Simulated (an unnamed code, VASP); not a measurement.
**B in VASP and in the unnamed code**

```
CELL_PARAMETERS angstrom
3.88338 0.03824 0.00568
0.03824 3.83411 0.03040
0.00568 0.03040 3.76701
ATOMIC_POSITIONS crystal
B 0.29679 0.24084 0.24352
B 0.23433 0.24082 0.75477
B 0.24194 0.71858 0.23422
B 0.26944 0.80202 0.76308
B 0.77510 0.20653 0.27346
B 0.72864 0.23235 0.68606
B 0.69410 0.81636 0.31497
B 0.75966 0.74249 0.72993
```

Change from the starting cell: cell x8, atoms moved at random (sigma 0.15 Å) and cell strained at random (1.5 %), then relaxed without symmetry.

Alike in both runs: task relaxation of cell and atoms; functional PBE; k mesh 6 × 6 × 6; occupations gaussian, width 0.2 eV; no spin polarisation.

|  | VASP | unnamed code |
| --- | --- | --- |
| version | VASP 6.6.1 | unnamed code |
| potentials or method | VASP PAW PBE potentials, release 64 (B_h) | scalar-relativistic, plane waves, PAW |
| plane-wave cutoff (eV) | 1230 | 420 |
| valence electrons in the cell | 24 | 24 |

The unnamed code gave:

| Quantity | Value |
| --- | --- |
| gap on the k mesh at the Fermi level, each at its own relaxed structure (eV) | none |
| relaxed volume (Å³/atom) | 8.84 |
| relaxed length of the cell vector where the two differ most in proportion (Å) | 4.754 |

Question: Estimate VASP's values.

Answer: gap on the k mesh at the Fermi level, each at its own relaxed structure (eV): none; relaxed volume (Å³/atom): 7.43; relaxed length of the cell vector where the two differ most in proportion (Å): 3.588.

A gap of «none» marks a metal or a gap that the smearing closes. One of these differences is far larger than is usual between the two programs; its cause wasn't traced.

Time and hardware:

|  | VASP | unnamed code |
| --- | --- | --- |
| wall time | not given | 6.1 min |
| run on | 1 core | 1 thread |
| processor | Intel Xeon Platinum 8488C (Sapphire Rapids) | Arm Neoverse V1 |
| launch command | `mpirun -np 1 vasp_std > vasp.out` | `dft run input.yaml --threads 1 --pin off --max-ram 2048MiB --backend cpu --events-out ev --progress --plain --runs-dir out` |

Each time is that of a single run on a host shared with other jobs, which can slow it. The unnamed code's time covers its whole relaxation, of 24 steps. The unnamed code was a development build.
